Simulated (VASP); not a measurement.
A run of VASP 6.6.1 is set up as follows.

INCAR

```
SYSTEM = Li2Se
PREC = Accurate ; ENCUT = 750
EDIFF = 1E-8 ; ISMEAR = 0
SIGMA = 0.01 ; LREAL = .False.
LASPH = .True. ; NELM = 120
ALGO = Normal ; ISIF = 3
LWAVE = .False. ; LCHARG = .True.
GGA = PS ; IBRION = 6
NFREE = 2 ; POTIM = 0.015
NSW = 1 ; GGA_COMPAT = .False.
```

Contents of KPOINTS:

```
Automatic mesh
0
Gamma
  6 6 6
  0 0 0
```

File POSCAR:

```
Li2Se
1.0
    0.0000000000      2.8280258228      2.8280258228
    2.8280258228      0.0000000000      2.8280258228
    2.8280258228      2.8280258228      0.0000000000
Li Se
2 1
Direct
    0.2500000000      0.2500000000      0.2500000000
    0.7500000000      0.7500000000      0.7500000000
    0.0000000000      0.0000000000      0.0000000000
```

Potentials or basis: VASP PAW PBE potentials, release 64 (Li_sv, Se).

Run with:

```console
$ cat potpaw_PBE.64/Li_sv/POTCAR potpaw_PBE.64/Se/POTCAR > POTCAR
$ mpirun -np 1 vasp_std > vasp.out
```

(1) Estimate the elastic constants C11, C12, C44.

(2) Predict the Voigt bulk modulus.

(3) Predict the highest phonon frequency at Γ, LO-TO splitting left out.

## Answers

(1) 98, 44, 37 GPa.

(2) 62 GPa.

(3) 423 cm⁻¹.

On the elastic constants: the cell is under a pressure of 7.1 GPa, the mean of the first three numbers on OUTCAR's first "in kB" line. With IBRION = 6, VASP's tables follow a convention in which the nine constants of the upper-left block (C11, C12, …, C33) lack the cell's pressure, while stability, moduli and sound speeds follow from the slopes of stress against strain, which include it. So 7.1 GPa was added to those nine, and the others, such as C44, are unchanged. That makes C11 98 GPa in place of 91, and the Voigt bulk modulus 62 GPa in place of 55.

Caveat: the cell is under stress, which shifts elastic constants; the PAW data sets were made with another functional, which shifts forces and pressure a little.

Cost: the PBEsol elastic-constant run behind this (3 atoms in its input) took 8.9 min of wall time on one MPI rank of Intel Xeon Platinum 8259CL (Skylake/Cascade Lake). The host was shared with other jobs, which can slow a run.
